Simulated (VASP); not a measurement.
# BP (F-43m) in VASP: notebook

The runs below take BP through vibrations by perturbation theory, with PBE.

Everything below comes from runs of VASP 6.6.1. Logs are shortened: lines on timing, memory, paths and dates and some standing lists are left out, and cuts for length are marked.

### Step 1. The cell of the first run

Symmetry: F-43m, No. 216, cubic system. The conventional cell has a = 4.210 Å, b = 4.210 Å, c = 4.210 Å, α = 90.00°, β = 90.00°, γ = 90.00°. Within 2.4 Å of B (site symmetry -43m) lie 4 P at 1.82 Å. Within 2.4 Å of P (site symmetry -43m) lie 4 B at 1.82 Å.

### Step 2. Vibrations by perturbation theory, PBE

INCAR reads:

```
  ALGO = Normal
  EDIFF = 1E-8
  ENCUT = 500
  GGA = PE
  GGA_COMPAT = F
  IBRION = 8
  ISIF = 2
  ISMEAR = 0
  LASPH = T
  LCHARG = F
  LEPSILON = T
  LREAL = F
  LWAVE = F
  NELM = 120
  NSW = 1
  PREC = Accurate
  SIGMA = 0.01
```

KPOINTS reads:

```
k-points
0
Gamma
  10 10 10
```

POSCAR reads:

```
BP
1.0
    0.0000000000      2.1049605360      2.1049605360
    2.1049605360      0.0000000000      2.1049605360
    2.1049605360      2.1049605360      0.0000000000
B P
1 1
Direct
    0.0000000000      0.0000000000      0.0000000000
    0.2500000000      0.2500000000      0.2500000000
```

Potentials or basis: VASP PAW PBE potentials, release 64 (B, P).

Started as:

```
> cat potpaw_PBE.64/B/POTCAR potpaw_PBE.64/P/POTCAR > POTCAR
> mpirun -np 1 vasp_std > vasp.out
```

OUTCAR:

```text
EDIFF = 1E-8
   ENCUT = 500
   GGA = PE
   IBRION = 8
   ISIF = 2
   ISMEAR = 0
   LASPH = T
   LEPSILON = T
   LREAL = F
   NELM = 120
   NSW = 1
   PREC = Accurate

 ion  position               nearest neighbor table
   1  0.000  0.000  0.000-   2 1.82   2 1.82   2 1.82   2 1.82
   2  0.250  0.250  0.250-   1 1.82   1 1.82   1 1.82   1 1.82

  LATTYP: Found a face centered cubic cell.
 ALAT       =     4.2099210720

  Lattice vectors:

 A1 = (   0.0000000000,   2.1049605360,   2.1049605360)
 A2 = (   2.1049605360,   0.0000000000,   2.1049605360)
 A3 = (   2.1049605360,   2.1049605360,   0.0000000000)

Analysis of symmetry for initial positions (statically):
=====================================================================
 Subroutine PRICEL returns:
 Original cell was already a primitive cell.

 Routine SETGRP: Setting up the symmetry group for a
 face centered cubic supercell.

 Subroutine GETGRP returns: Found 24 space group operations
 (whereof 24 operations were pure point group operations)
 out of a pool of 48 trial point group operations.

The static configuration has the point symmetry T_d .

Analysis of symmetry for dynamics (positions and initial velocities):
=====================================================================
 Subroutine PRICEL returns:
 Original cell was already a primitive cell.

 Routine SETGRP: Setting up the symmetry group for a
 face centered cubic supercell.

 Subroutine GETGRP returns: Found 24 space group operations
 (whereof 24 operations were pure point group operations)
 out of a pool of 48 trial point group operations.

The dynamic configuration has the point symmetry T_d .

 Subroutine INISYM returns: Found 24 space group operations
 (whereof 24 operations are pure point group operations),
 and found     1 'primitive' translations

----------------------------------------------------------------------------------------

                                     Primitive cell

  volume of cell :      18.6536

  direct lattice vectors                    reciprocal lattice vectors
     0.000000000  2.104960536  2.104960536    -0.237534144  0.237534144  0.237534144
     2.104960536  0.000000000  2.104960536     0.237534144 -0.237534144  0.237534144
     2.104960536  2.104960536  0.000000000     0.237534144  0.237534144 -0.237534144

  length of vectors
     2.976863738  2.976863738  2.976863738     0.411421207  0.411421207  0.411421207

  position of ions in fractional coordinates (direct lattice)
     0.000000000  0.000000000  0.000000000
     0.250000000  0.250000000  0.250000000

  ion indices of the primitive-cell ions
   primitive index   ion index
                 1           1
                 2           2

----------------------------------------------------------------------------------------

 KPOINTS: k-points

Automatic generation of k-mesh.
 Grid dimensions read from file:
 generate k-points for:   10   10   10

 Generating k-lattice:

  Cartesian coordinates                     Fractional coordinates (reciprocal lattice)
    -0.023753414  0.023753414  0.023753414     0.100000000  0.000000000  0.000000000
     0.023753414 -0.023753414  0.023753414     0.000000000  0.100000000  0.000000000
     0.023753414  0.023753414 -0.023753414     0.000000000  0.000000000  0.100000000

  Length of vectors
     0.041142121  0.041142121  0.041142121

  Shift w.r.t. Gamma in fractional coordinates (k-lattice)
     0.000000000  0.000000000  0.000000000

 Subroutine IBZKPT returns following result:
 ===========================================

 Found     47 irreducible k-points:

 Following reciprocal coordinates:
            Coordinates               Weight
  0.000000  0.000000  0.000000      1.000000
  0.100000  0.000000  0.000000      8.000000
[... 367 lines left out ...]
  energy-cutoff  :      500.00
  volume of cell :       18.65
      direct lattice vectors                 reciprocal lattice vectors
     0.000000000  2.104960536  2.104960536    -0.237534144  0.237534144  0.237534144
     2.104960536  0.000000000  2.104960536     0.237534144 -0.237534144  0.237534144
     2.104960536  2.104960536  0.000000000     0.237534144  0.237534144 -0.237534144

 POSITION                                       TOTAL-FORCE (eV/Angst)
 -----------------------------------------------------------------------------------
      0.00000      0.00000      0.00000        -0.000000      0.000000      0.000000
      1.05248      1.05248      1.05248         0.000000     -0.000000     -0.000000
 -----------------------------------------------------------------------------------
    total drift:                               -0.000000     -0.000000     -0.000000

  FREE ENERGIE OF THE ION-ELECTRON SYSTEM (eV)
  ---------------------------------------------------
  free  energy   TOTEN  =       -12.2057284658 eV

  energy  without entropy=      -12.2057284658  energy(sigma->0) =      -12.20572847

 HEAD OF MICROSCOPIC STATIC DIELECTRIC TENSOR (INDEPENDENT PARTICLE, excluding Hartree and local field effects)
 ------------------------------------------------------
           9.648320     0.000000    -0.000000
           0.000000     9.648320     0.000000
           0.000000     0.000000     9.648320
 ------------------------------------------------------

 Free energy of the ion-electron system (eV)
  ---------------------------------------------------
  ---------------------------------------------------
  free energy    TOTEN  =        -0.45259735 eV

  energy without entropy =       -0.45259735

------------------------ aborting loop because EDIFF is reached ----------------------------------------

--------------------------------------- Ionic step        2  -------------------------------------------

------------------------ aborting loop because EDIFF is reached ----------------------------------------

--------------------------------------- Ionic step        3  -------------------------------------------

------------------------ aborting loop because EDIFF is reached ----------------------------------------

 PIEZOELECTRIC TENSOR FIELD DIRECTION 3  (e Angst)
 -----------------------------------------------------------------------------
    -0.00069  0.60888  0.00000           ( -0.00000  0.07779  0.00000)
     0.60888 -0.00069  0.00000           (  0.07779 -0.00000  0.00000)
     0.00000  0.00000  0.00038           (  0.00000  0.00000 -0.00000)

 PIEZOELECTRIC TENSOR FIELD DIRECTION 3  (C/m^2)
 -----------------------------------------------------------------------------
    -0.00060  0.52298  0.00000
     0.52298 -0.00060  0.00000
     0.00000  0.00000  0.00033

--------------------------------------- Ionic step        4  -------------------------------------------

------------------------ aborting loop because EDIFF is reached ----------------------------------------

[... ionic steps 5 to 6 ...]

--------------------------------------- Ionic step        7  -------------------------------------------

 Free energy of the ion-electron system (eV)
  ---------------------------------------------------
  ---------------------------------------------------
  free energy    TOTEN  =        -0.04025139 eV

  energy without entropy =       -0.04025139

------------------------ aborting loop because EDIFF is reached ----------------------------------------

 INTERNAL STRAIN TENSOR  FOR ION    2  DIRECTION 1   (eV/Angst):
 -----------------------------------------------------------------------------
     0.00789  0.00000  0.00000
     0.00000 -0.00093-18.70679
     0.00000-18.70679 -0.00093

 MACROSCOPIC STATIC DIELECTRIC TENSOR (including local field effects in DFT)
 ------------------------------------------------------
           9.330056    -0.000000    -0.000000
          -0.000000     9.330056    -0.000000
           0.000000     0.000000     9.330056
 ------------------------------------------------------

 PIEZOELECTRIC TENSOR (including local field effects)  for field in x, y, z        (e  Angst)
          XX          YY          ZZ          XY          YZ          ZX
  --------------------------------------------------------------------------------
  x     0.00000    -0.00000     0.00000     0.00000     0.60529     0.00000
  y    -0.00000     0.00000     0.00000     0.00000     0.00000     0.60529
  z    -0.00000    -0.00000     0.00000     0.60529     0.00000     0.00000

 PIEZOELECTRIC TENSOR (including local field effects)  for field in x, y, z        (C/m^2)
          XX          YY          ZZ          XY          YZ          ZX
  --------------------------------------------------------------------------------
  x     0.00000    -0.00000     0.00000     0.00000     0.51989     0.00000
  y    -0.00000     0.00000     0.00000     0.00000     0.00000     0.51989
  z    -0.00000    -0.00000     0.00000     0.51989     0.00000     0.00000

 BORN EFFECTIVE CHARGES (including local field effects) (in |e|, cummulative output)
 ---------------------------------------------------------------------------------
 ion    1
    1    -1.25032     0.00000     0.00000
    2    -0.00000    -1.25032    -0.00000
    3    -0.00000     0.00000    -1.25032
 ion    2
    1     1.25032     0.00000    -0.00000
    2     0.00000     1.25032     0.00000
    3     0.00000    -0.00000     1.25032

 INTERNAL STRAIN TENSOR FOR ION    2 for displacements in x,y,z  (eV/Angst):
          X           Y           Z          XY          YZ          ZX
  --------------------------------------------------------------------------------
  x     0.00000    -0.00000    -0.00000     0.00000   -18.70679     0.00000
  y    -0.00000     0.00000    -0.00000     0.00000     0.00000   -18.70679
  z    -0.00000    -0.00000     0.00000   -18.70679     0.00000     0.00000

 SECOND DERIVATIVES (NOT SYMMETRIZED)
 ------------------------------------
               1X          1Y          1Z          2X          2Y          2Z
  1X   -29.562392    0.000000    0.000000   29.562392    0.000000    0.000000
  1Y     0.000000  -29.562392    0.000000    0.000000   29.562392    0.000000
  1Z     0.000000    0.000000  -29.562392    0.000000    0.000000   29.562392
  2X    29.569520    0.000000    0.000000  -29.569520    0.000000    0.000000
  2Y     0.000000   29.569520    0.000000    0.000000  -29.569520    0.000000
  2Z     0.000000    0.000000   29.569520    0.000000    0.000000  -29.569520

 Eigenvectors and eigenvalues of the dynamical matrix
 ----------------------------------------------------

   1 f  =   30.027051 THz   188.665525 2PiTHz 1001.594605 cm-1   124.181848 meV
             X         Y         Z           dx          dy          dz
      0.000000  0.000000  0.000000    -0.000000   -0.000000   -0.860944
      1.052480  1.052480  1.052480    -0.000000   -0.000000    0.508700
[... 21 lines left out ...]
   6 f/i=    0.001585 THz     0.009960 2PiTHz    0.052876 cm-1     0.006556 meV
             X         Y         Z           dx          dy          dz
      0.000000  0.000000  0.000000     0.504102    0.066931   -0.013309
      1.052480  1.052480  1.052480     0.853162    0.113276   -0.022524

--------------------------------------------------------------------------------------------------------

 MACROSCOPIC STATIC DIELECTRIC TENSOR IONIC CONTRIBUTION
 ------------------------------------------------------
           0.512927    -0.000000     0.000000
          -0.000000     0.512927     0.000000
           0.000000     0.000000     0.512927
 ------------------------------------------------------

 ELASTIC MODULI CONTR FROM IONIC RELAXATION (kBar)
 Direction    XX          YY          ZZ          XY          YZ          ZX
 --------------------------------------------------------------------------------
 XX          -0.0000      0.0000      0.0000     -0.0000      0.0000     -0.0000
 YY           0.0000     -0.0000      0.0000     -0.0000     -0.0000      0.0000
 ZZ           0.0000      0.0000     -0.0000      0.0000     -0.0000     -0.0000
 XY          -0.0000     -0.0000      0.0000  -1047.2304     -0.0000     -0.0000
 YZ           0.0000     -0.0000     -0.0000     -0.0000  -1047.2304      0.0000
 ZX          -0.0000      0.0000     -0.0000     -0.0000      0.0000  -1047.2304
 --------------------------------------------------------------------------------

 PIEZOELECTRIC TENSOR IONIC CONTR  for field in x, y, z        (C/m^2)
          XX          YY          ZZ          XY          YZ          ZX
  --------------------------------------------------------------------------------
  x     0.00000    -0.00000    -0.00000    -0.00000    -0.68964     0.00000
  y    -0.00000     0.00000    -0.00000    -0.00000     0.00000    -0.68964
  z    -0.00000    -0.00000     0.00000    -0.68964    -0.00000    -0.00000
```

Wall time 2.2 min (1 thread of Intel Xeon 8481C, shared host); peak memory 0.19 GiB.

What came out:

- Electronic dielectric tensor (diagonal): 9.33
- Born charges (mean of the diagonal): B -1.25; P +1.25 e
- Highest phonon frequency at Γ, LO-TO splitting left out: 1002 cm⁻¹

Phonon frequencies in cm⁻¹ (negative: imaginary):
| q point | frequencies |
| --- | --- |
| (0.000, 0.000, 0.000) | 0 0 0 1002 1002 1002 |

Electronic dielectric tensor:
```
9.33 0.00 0.00
0.00 9.33 0.00
0.00 0.00 9.33
```

Born effective charge tensors (e):
atom 1, B
```
-1.25  0.00  0.00
 0.00 -1.25  0.00
 0.00  0.00 -1.25
```
atom 2, P
```
1.25 0.00 0.00
0.00 1.25 0.00
0.00 0.00 1.25
```

Caveat: the cell stands under pressure or tension, which shifts response properties.

[end of part 1 of 2]
